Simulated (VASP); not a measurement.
# SnGe2 (Fm-3m) in VASP: a series of runs, part 2 of 2

VASP 6.6.1. The steps go on from the part before.

### Step 3. Single point, PBE

This run uses another cell than the first one, of 26.31 Å³/atom.

File INCAR:

```
  PREC = Accurate
  ENCUT = 500
  EDIFF = 1E-6
  ISMEAR = 0
  SIGMA = 0.2
  LREAL = False
  LASPH = True
  NELM = 120
  ALGO = Normal
  ISIF = 2
  LWAVE = False
  LCHARG = False
  GGA = PE
  NBANDS = 28
  GGA_COMPAT = False
```

File KPOINTS:

```
Automatic mesh
0
Gamma
  5 5 5
```

File POSCAR:

```
SnGe2
1.0
    0.0000000000      3.4048058314      3.4048058314
    3.4048058314      0.0000000000      3.4048058314
    3.4048058314      3.4048058314      0.0000000000
Sn Ge
1 2
Direct
    0.5000000000      0.5000000000      0.5000000000
    0.2500000000      0.2500000000      0.2500000000
    0.7500000000      0.7500000000      0.7500000000
```

Potentials or basis: VASP PAW PBE potentials, release 64 (Sn_d, Ge_d).

The run is started by

```
$ cat potpaw_PBE.64/Sn_d/POTCAR potpaw_PBE.64/Ge_d/POTCAR > POTCAR
$ mpirun -np 1 vasp_std > vasp.out
```

OUTCAR:

```text
PREC = Accurate
   ENCUT = 500
   EDIFF = 1E-6
   ISMEAR = 0
   LREAL = False
   LASPH = True
   NELM = 120
   ISIF = 2
   GGA = PE

 ion  position               nearest neighbor table
   1  0.500  0.500  0.500-   2 2.95   2 2.95   2 2.95   3 2.95   3 2.95   3 2.95   3 2.95   2 2.95

   2  0.250  0.250  0.250-   1 2.95   1 2.95   1 2.95   1 2.95
   3  0.750  0.750  0.750-   1 2.95   1 2.95   1 2.95   1 2.95

  LATTYP: Found a face centered cubic cell.
 ALAT       =     6.8096116628

  Lattice vectors:

 A1 = (   0.0000000000,   3.4048058314,   3.4048058314)
 A2 = (   3.4048058314,   0.0000000000,   3.4048058314)
 A3 = (   3.4048058314,   3.4048058314,   0.0000000000)

Analysis of symmetry for initial positions (statically):
=====================================================================
 Subroutine PRICEL returns:
 Original cell was already a primitive cell.

 Routine SETGRP: Setting up the symmetry group for a
 face centered cubic supercell.

 Subroutine GETGRP returns: Found 48 space group operations
 (whereof 48 operations were pure point group operations)
 out of a pool of 48 trial point group operations.

The static configuration has the point symmetry O_h .

Analysis of symmetry for dynamics (positions and initial velocities):
=====================================================================
 Subroutine PRICEL returns:
 Original cell was already a primitive cell.

 Routine SETGRP: Setting up the symmetry group for a
 face centered cubic supercell.

 Subroutine GETGRP returns: Found 48 space group operations
 (whereof 48 operations were pure point group operations)
 out of a pool of 48 trial point group operations.

The dynamic configuration has the point symmetry O_h .

 Subroutine INISYM returns: Found 48 space group operations
 (whereof 48 operations are pure point group operations),
 and found     1 'primitive' translations
[... 96 lines left out ...]
   EFERMI =   0.00;   METHOD = LEGACY
   ISMEAR =     0;   SIGMA  =   0.20  broadening in eV -4-tet -1-fermi 0-gaus
   EFERMI_NEDOS =   21; number of points for ismear=-14 and -15
   IALGO  =     38    algorithm
   IMIX   =      4    mixing-type and parameters
     AMIX     =   0.40;   BMIX     =  1.00
     AMIX_MAG =   1.60;   BMIX_MAG =  1.00
  volume/ion in A,a.u.               =      26.31       177.58
  Fermi-wavevector in a.u.,A,eV,Ry     =   1.326546  2.506808 23.942495  1.759724
  Thomas-Fermi vector in A             =   2.455925
   LORBIT       =      0    0 simple, 1 ext, 2 COOP (PROOUT), +10 PAW based schemes
   GGA     = PE    functional components
   LHFCALC =     F    Hartree Fock is set to
   AEXX    =    0.0000 exact exchange contribution
   IVDW    =     0    specifies the selected vdW correction
   LEPSILON=     F    determine dielectric tensor
   LRPA    =     F    only Hartree local field effects (RPA)
 non-spin polarized calculation
 Gauss-broadening in eV      SIGMA  =   0.20
  energy-cutoff  :      500.00
  volume of cell :       78.94
 maximum number of plane-waves:      2018
   NGX = 17   NGY = 17   NGZ = 17

 number of electron      42.0000014 magnetization

 Free energy of the ion-electron system (eV)
  ---------------------------------------------------
  ext. energy  EPLUGINS =         0.00000000
  ---------------------------------------------------
  free energy    TOTEN  =       -11.76490343 eV

  energy without entropy =      -11.71305497  energy(sigma->0) =      -11.73897920

 E-fermi :   5.2553     XC(G=0):  -9.7477

 val. band max:        5.2542835002   @ k =   0.2000   0.0000   0.0000
 cond. band min:       5.3064669282   @ k =   0.4000   0.2000   0.0000
 fundamental gap:      0.0521834280
 Fermi energy:         5.2552850933

 k-point     1 :       0.0000    0.0000    0.0000
  band No.  band energies     occupation
      1     -19.3923      2.00000
      2     -19.3923      2.00000
      3     -19.3850      2.00000
      4     -19.3850      2.00000
      5     -19.3850      2.00000
      6     -19.3696      2.00000
[... 299 lines left out ...]
     27      11.8847      0.00000
     28      12.8071      0.00000

------------------------ aborting loop because EDIFF is reached ----------------------------------------

  FORCE on cell =-STRESS in cart. coord.  units (eV):
  Direction    XX          YY          ZZ          XY          YZ          ZX
  --------------------------------------------------------------------------------------
  -------------------------------------------------------------------------------------
  Total       -0.0899200     -0.0899200     -0.0899200      0.0000000      0.0000000     -0.0000000
  in kB       -1.8249880     -1.8249880     -1.8249880      0.0000000      0.0000000     -0.0000000
  external PRESSURE =      -1.8249880 kB  Pullay stress =       0.0000000 kB

 VOLUME and BASIS-vectors are now :
 -----------------------------------------------------------------------------
  energy-cutoff  :      500.00
  volume of cell :       78.94
      direct lattice vectors                 reciprocal lattice vectors
     0.000000000  3.404805831  3.404805831    -0.146851252  0.146851252  0.146851252
     3.404805831  0.000000000  3.404805831     0.146851252 -0.146851252  0.146851252
     3.404805831  3.404805831  0.000000000     0.146851252  0.146851252 -0.146851252

 POSITION                                       TOTAL-FORCE (eV/Angst)
 -----------------------------------------------------------------------------------
      3.40481      3.40481      3.40481        -0.000000      0.000000     -0.000000
      1.70240      1.70240      1.70240         0.000000      0.000000      0.000000
      5.10721      5.10721      5.10721        -0.000000     -0.000000     -0.000000
 -----------------------------------------------------------------------------------
    total drift:                                0.000000      0.000000      0.000000

  FREE ENERGIE OF THE ION-ELECTRON SYSTEM (eV)
  ---------------------------------------------------
  free  energy   TOTEN  =       -11.7649034278 eV

  energy  without entropy=      -11.7130549687  energy(sigma->0) =      -11.73897920
```

stdout:

```text
POSCAR found type information on POSCAR SnGe
 POSCAR found :  2 types and       3 ions
 scaLAPACK will be used
 LDA part: xc-table for (Slater+PW92), standard interpolation
 POSCAR, INCAR and KPOINTS ok, starting setup
 FFT: planning ... GRIDC
 FFT: planning ... GRID_SOFT
 FFT: planning ... GRID
 WAVECAR not read
 entering main loop
```

It took 21 s on 1 thread of Intel Xeon 8259CL, shared host; peak memory 0.21 GiB.

Results:

```yaml
Free_energy: -11.7649 eV
Pressure: -0.2 GPa
Band_gap_on_the_k_mesh: zero (bands 21 and 22 overlap by 0.98 eV)
```

Caveat: spin-orbit coupling is left out, which moves the levels of the heavy elements.

The gap in the log of VASP goes by the Fermi energy; the results here count the filled bands.